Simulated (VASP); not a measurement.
# NbSi2 (P6_222) in VASP: single point with PBE

Aim: the single point of NbSi2 with PBE.

Program: VASP 6.6.1. These are calculated values, not measurements. Logs are shortened: lines on timing, memory, paths and dates and some standing lists are left out, and cuts for length are marked.

### Step 1. The cell of the first run

Symmetry: P6_222, No. 180, hexagonal system. The conventional cell has a = 4.812 Å, b = 4.812 Å, c = 6.615 Å, α = 90.00°, β = 90.00°, γ = 120.00°. Within 3.5 Å of Nb (site symmetry 222) lie 10 Si at 2.62 to 2.84 Å and 4 Nb at 3.26 Å. Within 3.4 Å of Si (site symmetry 2) lie 9 Si at 2.57 to 3.34 Å and 5 Nb at 2.62 to 2.84 Å.

### Step 2. Single point, PBE

Input file INCAR:

```
ALGO     = Normal         # electronic algorithm
EDIFF    = 1E-6           # SCF threshold, eV
ENCUT    = 520            # plane-wave cutoff, eV
GGA      = PE             # functional
ISIF     = 2              # what is computed and relaxed
ISMEAR   = 0              # smearing method
LASPH    = T              # aspherical terms in the spheres
LCHARG   = F              # write CHGCAR
LREAL    = F              # projectors in reciprocal space
LWAVE    = F              # write WAVECAR
NBANDS   = 42             # bands
NELM     = 60             # most SCF steps
PREC     = Accurate       # precision mode
SIGMA    = 0.1            # smearing width, eV
```

Input file KPOINTS:

```
k-points
0
Gamma
  12 12 6
```

Input file POSCAR:

```
NbSi2
1.0
    4.8123935593      0.0000000000      0.0000000000
   -2.4061967796      4.1676550753      0.0000000000
    0.0000000000      0.0000000000      6.6147607064
Nb Si
3 6
Direct
    0.5000000000      0.0000000000      0.5000000000
    0.5000000000      0.5000000000      0.8333333333
    0.0000000000      0.5000000000      0.1666666667
    0.1592257746      0.3184515493      0.5000000000
    0.8407742254      0.1592257746      0.8333333333
    0.6815484507      0.8407742254      0.1666666667
    0.8407742254      0.6815484507      0.5000000000
    0.1592257746      0.8407742254      0.8333333333
    0.3184515493      0.1592257746      0.1666666667
```

Potentials or basis: VASP PAW PBE potentials, release 64 (Nb_sv, Si).

Run with:

```
$ cat potpaw_PBE.64/Nb_sv/POTCAR potpaw_PBE.64/Si/POTCAR > POTCAR
$ mpirun -np 1 vasp_std > vasp.out
```

OUTCAR:

```text
EDIFF = 1E-6
   ENCUT = 520
   GGA = PE
   ISIF = 2
   ISMEAR = 0
   LASPH = T
   LREAL = F
   NELM = 60
   PREC = Accurate

 ion  position               nearest neighbor table
   1  0.500  0.000  0.500-   6 2.62   9 2.62   8 2.62   5 2.62   4 2.75   7 2.75   7 2.75   4 2.75
                             4 2.84   7 2.84
   2  0.500  0.500  0.833-   4 2.62   7 2.62   6 2.62   9 2.62   5 2.75   8 2.75   8 2.75   5 2.75
                             8 2.84   5 2.84
   3  0.000  0.500  0.167-   4 2.62   7 2.62   5 2.62   8 2.62   9 2.75   6 2.75   9 2.75   6 2.75
                             6 2.84   9 2.84
   4  0.159  0.318  0.500-   5 2.57   9 2.57   3 2.62   2 2.62   7 2.65   1 2.75   1 2.75   1 2.84
                             7 2.84   7 2.84
   5  0.841  0.159  0.833-   4 2.57   6 2.57   1 2.62   3 2.62   8 2.65   2 2.75   2 2.75   2 2.84
                             8 2.84   8 2.84
   6  0.682  0.841  0.167-   7 2.57   5 2.57   1 2.62   2 2.62   9 2.65   3 2.75   3 2.75   3 2.84
                             9 2.84   9 2.84
   7  0.841  0.682  0.500-   8 2.57   6 2.57   3 2.62   2 2.62   4 2.65   1 2.75   1 2.75   1 2.84
                             4 2.84   4 2.84
   8  0.159  0.841  0.833-   7 2.57   9 2.57   1 2.62   3 2.62   5 2.65   2 2.75   2 2.75   2 2.84
                             5 2.84   5 2.84
   9  0.318  0.159  0.167-   4 2.57   8 2.57   1 2.62   2 2.62   6 2.65   3 2.75   3 2.75   3 2.84
                             6 2.84   6 2.84

  LATTYP: Found a hexagonal cell.
 ALAT       =     4.8123935593
 C/A-ratio  =     1.3745261323

  Lattice vectors:

 A1 = (   4.8123935593,   0.0000000000,   0.0000000000)
 A2 = (  -2.4061967796,   4.1676550753,   0.0000000000)
 A3 = (   0.0000000000,   0.0000000000,   6.6147607064)

Analysis of symmetry for initial positions (statically):
=====================================================================
 Subroutine PRICEL returns:
 Original cell was already a primitive cell.

 Routine SETGRP: Setting up the symmetry group for a
 hexagonal supercell.

 Subroutine GETGRP returns: Found 12 space group operations
 (whereof  4 operations were pure point group operations)
 out of a pool of 24 trial point group operations.

The static configuration has the point symmetry D_2 .
 The point group associated with its full space group is D_6 .

Analysis of symmetry for dynamics (positions and initial velocities):
=====================================================================
 Subroutine PRICEL returns:
 Original cell was already a primitive cell.

 Routine SETGRP: Setting up the symmetry group for a
 hexagonal supercell.

 Subroutine GETGRP returns: Found 12 space group operations
 (whereof  4 operations were pure point group operations)
 out of a pool of 24 trial point group operations.

The dynamic configuration has the point symmetry D_2 .
 The point group associated with its full space group is D_6 .

 Subroutine INISYM returns: Found 12 space group operations
 (whereof  4 operations are pure point group operations),
 and found     1 'primitive' translations

----------------------------------------------------------------------------------------

                                     Primitive cell

  volume of cell :     132.6683

  direct lattice vectors                    reciprocal lattice vectors
     4.812393559  0.000000000  0.000000000     0.207796804  0.119971541  0.000000000
    -2.406196780  4.167655075  0.000000000     0.000000000  0.239943081  0.000000000
     0.000000000  0.000000000  6.614760706     0.000000000  0.000000000  0.151177048

  length of vectors
     4.812393559  4.812393559  6.614760706     0.239943081  0.239943081  0.151177048

  position of ions in fractional coordinates (direct lattice)
     0.500000000  0.000000000  0.500000000
     0.500000000  0.500000000  0.833333333
     1.000000000  0.500000000  0.166666667
     0.159225775  0.318451549  0.500000000
     0.840774225  0.159225775  0.833333333
     0.681548451  0.840774225  0.166666667
     0.840774225  0.681548451  0.500000000
     0.159225775  0.840774225  0.833333333
     0.318451549  0.159225775  0.166666667

  ion indices of the primitive-cell ions
   primitive index   ion index
                 1           1
                 2           2
                 3           3
                 4           4
                 5           5
                 6           6
                 7           7
                 8           8
                 9           9

----------------------------------------------------------------------------------------

 KPOINTS: k-points

Automatic generation of k-mesh.
 Grid dimensions read from file:
 generate k-points for:   12   12    6

 Generating k-lattice:

  Cartesian coordinates                     Fractional coordinates (reciprocal lattice)
     0.017316400  0.009997628  0.000000000     0.083333333  0.000000000  0.000000000
     0.000000000  0.019995257  0.000000000     0.000000000  0.083333333  0.000000000
     0.000000000  0.000000000  0.025196175     0.000000000  0.000000000  0.166666667

  Length of vectors
     0.019995257  0.019995257  0.025196175

  Shift w.r.t. Gamma in fractional coordinates (k-lattice)
     0.000000000  0.000000000  0.000000000

 Subroutine IBZKPT returns following result:
 ===========================================

 Found     76 irreducible k-points:

 Following reciprocal coordinates:
            Coordinates               Weight
  0.000000  0.000000  0.000000      1.000000
  0.083333 -0.000000  0.000000      6.000000
  0.166667 -0.000000  0.000000      6.000000
  0.250000 -0.000000  0.000000      6.000000
  0.333333  0.000000  0.000000      6.000000
  0.416667  0.000000  0.000000      6.000000
[... 16 lines left out ...]
  0.250000 -0.000000  0.166667     12.000000
  0.333333  0.000000  0.166667     12.000000
 [... further k-points ...]
   k-points           NKPTS =     76   k-points in BZ     NKDIM =     76   number of bands    NBANDS=     42
   number of dos      NEDOS =    301   number of ions     NIONS =      9
   total plane-waves  NPLWV =  64800
   dimension x,y,z NGX =    36 NGY =   36 NGZ =   50
   dimension x,y,z NGXF=    72 NGYF=   72 NGZF=  100
   ions per type =               3   6
   NGX,Y,Z   is equivalent  to a cutoff of  12.44, 12.44, 12.57 a.u.
   NGXF,Y,Z  is equivalent  to a cutoff of  24.87, 24.87, 25.13 a.u.
 SYSTEM =  unknown system
   PREC   = accura    normal or accurate (medium, high low for compatibility)
   ISTART =      0    job   : 0-new  1-cont  2-samecut
   ICHARG =      2    charge: 1-file 2-atom 10-const
   ISPIN  =      1    spin polarized calculation?
   LNONCOLLINEAR =      F non collinear calculations
   LSORBIT =      F    spin-orbit coupling
   LASPH  =      T    aspherical Exc in radial PAW
   ENCUT  =  520.0 eV  38.22 Ry    6.18 a.u.   8.95  8.95 12.30*2*pi/ulx,y,z
   NELM   =     60;   NELMIN=  2; NELMDL= -5     # of ELM steps
   EDIFF  = 0.1E-05   stopping-criterion for ELM
   LREAL  =      F    real-space projection
   EDIFFG = 0.1E-04   stopping-criterion for IOM
   NSW    =      0    number of steps for IOM
   IBRION =     -1    ionic relax: 0-MD 1-quasi-New 2-CG
   NFREE  =      0    steps in history (QN), initial steepest desc. (CG)
   ISIF   =      2    stress and relaxation
   ISYM   =      2    0-nonsym 1-usesym 2-fastsym
   POTIM  = 0.5000    time-step for ionic-motion
   TEBEG  =    0.0;   TEEND  =   0.0 temperature during run
   PSTRESS=    0.0 pullay stress
   NELECT =      63.0000    total number of electrons
   NUPDOWN=      -1.0000    fix difference up-down
   EMIN   =  10.00;   EMAX   =-10.00  energy-range for DOS
   EFERMI =   0.00;   METHOD = LEGACY
   ISMEAR =     0;   SIGMA  =   0.10  broadening in eV -4-tet -1-fermi 0-gaus
   EFERMI_NEDOS =   21; number of points for ismear=-14 and -15
   IALGO  =     38    algorithm
   IMIX   =      4    mixing-type and parameters
     AMIX     =   0.40;   BMIX     =  1.00
     AMIX_MAG =   1.60;   BMIX_MAG =  1.00
  volume/ion in A,a.u.               =      14.74        99.48
  Fermi-wavevector in a.u.,A,eV,Ry     =   1.277221  2.413597 22.195090  1.631293
  Thomas-Fermi vector in A             =   2.409833
   LORBIT       =      0    0 simple, 1 ext, 2 COOP (PROOUT), +10 PAW based schemes
   GGA     = PE    functional components
   LHFCALC =     F    Hartree Fock is set to
   AEXX    =    0.0000 exact exchange contribution
   IVDW    =     0    specifies the selected vdW correction
   LEPSILON=     F    determine dielectric tensor
   LRPA    =     F    only Hartree local field effects (RPA)
 non-spin polarized calculation
 Gauss-broadening in eV      SIGMA  =   0.10
  energy-cutoff  :      520.00
  volume of cell :      132.67
 maximum number of plane-waves:      3600
 NGX is ok and might be reduce to    36

 number of electron      63.0000001 magnetization

 Free energy of the ion-electron system (eV)
  ---------------------------------------------------
  ext. energy  EPLUGINS =         0.00000000
  ---------------------------------------------------
  free energy    TOTEN  =       -68.22487743 eV

  energy without entropy =      -68.20558687  energy(sigma->0) =      -68.21523215

 E-fermi :  11.2962     XC(G=0): -11.9516

 val. band max:       11.2904722137   @ k =   0.1667  -0.0000   0.3333
 cond. band min:      11.3107314535   @ k =   0.5000  -0.0000   0.0000
 fundamental gap:      0.0202592398
 Fermi energy:        11.2962481526

 k-point     1 :       0.0000    0.0000    0.0000
  band No.  band energies     occupation
      1     -43.3619      2.00000
      2     -43.3267      2.00000
      3     -43.3267      2.00000
      4     -19.5917      2.00000
      5     -19.5917      2.00000
      6     -19.5879      2.00000
[... 34 lines left out ...]
     41      15.1193      0.00000
     42      15.1295      0.00000

 k-point     2 :       0.0833   -0.0000    0.0000
  band No.  band energies     occupation
      1     -43.3614      2.00000
      2     -43.3272      2.00000
      3     -43.3267      2.00000
      4     -19.6068      2.00000
      5     -19.5937      2.00000
      6     -19.5738      2.00000
[... 979 lines left out ...]
     41      15.1941      0.00000
     42      15.4827      0.00000

 k-point    24 :       0.3333    0.0000    0.1667
  band No.  band energies     occupation
      1     -43.3535      2.00000
      2     -43.3363      2.00000
      3     -43.3252      2.00000
      4     -19.6411      2.00000
      5     -19.6192      2.00000
      6     -19.5467      2.00000
[... 34 lines left out ...]
     41      15.2254      0.00000
     42      15.4765      0.00000

 [... further k-points ...]
[... 5 lines left out ...]
  --------------------------------------------------------------------------------------
  -------------------------------------------------------------------------------------
  Total       -0.2001213     -0.2001213     -0.2406470     -0.0000000      0.0000000      0.0000000
  in kB       -2.4167783     -2.4167783     -2.9061905     -0.0000000      0.0000000      0.0000000
  external PRESSURE =      -2.5799157 kB  Pullay stress =       0.0000000 kB

 VOLUME and BASIS-vectors are now :
 -----------------------------------------------------------------------------
  energy-cutoff  :      520.00
  volume of cell :      132.67
      direct lattice vectors                 reciprocal lattice vectors
     4.812393559  0.000000000  0.000000000     0.207796804  0.119971541  0.000000000
    -2.406196780  4.167655075  0.000000000     0.000000000  0.239943081  0.000000000
     0.000000000  0.000000000  6.614760706     0.000000000  0.000000000  0.151177048

 POSITION                                       TOTAL-FORCE (eV/Angst)
 -----------------------------------------------------------------------------------
      2.40620      0.00000      3.30738        -0.000000     -0.000000     -0.000000
      1.20310      2.08383      5.51230        -0.000000     -0.000000     -0.000000
     -1.20310      2.08383      1.10246         0.000000     -0.000000      0.000000
     -0.00000      1.32720      3.30738        -0.000000     -0.000865      0.000000
      3.66301      0.66360      5.51230         0.000749     -0.000432     -0.000000
      1.25681      3.50406      1.10246         0.000749      0.000432      0.000000
      2.40620      2.84046      3.30738         0.000000      0.000865      0.000000
     -1.25681      3.50406      5.51230        -0.000749      0.000432      0.000000
      1.14939      0.66360      1.10246        -0.000749     -0.000432     -0.000000
 -----------------------------------------------------------------------------------
    total drift:                                0.000000      0.000000     -0.000001

  FREE ENERGIE OF THE ION-ELECTRON SYSTEM (eV)
  ---------------------------------------------------
  free  energy   TOTEN  =       -68.2248774251 eV

  energy  without entropy=      -68.2055868693  energy(sigma->0) =      -68.21523215
```

It took 7.9 min on 1 thread of AMD EPYC 7R13 (Zen 3), shared host; peak memory 0.41 GiB.

Results:

| Quantity | Value |
| --- | --- |
| Free energy | -68.2249 eV |
| Pressure | -0.3 GPa |
| Band gap on the k mesh | zero (an odd number of electrons rules out a gap without spin polarisation) |

Caveat: an odd number of electrons without spin polarisation forces a metal; a magnetic or distorted state may lie lower.

The gap in the log of VASP goes by the Fermi energy; the results here count the filled bands.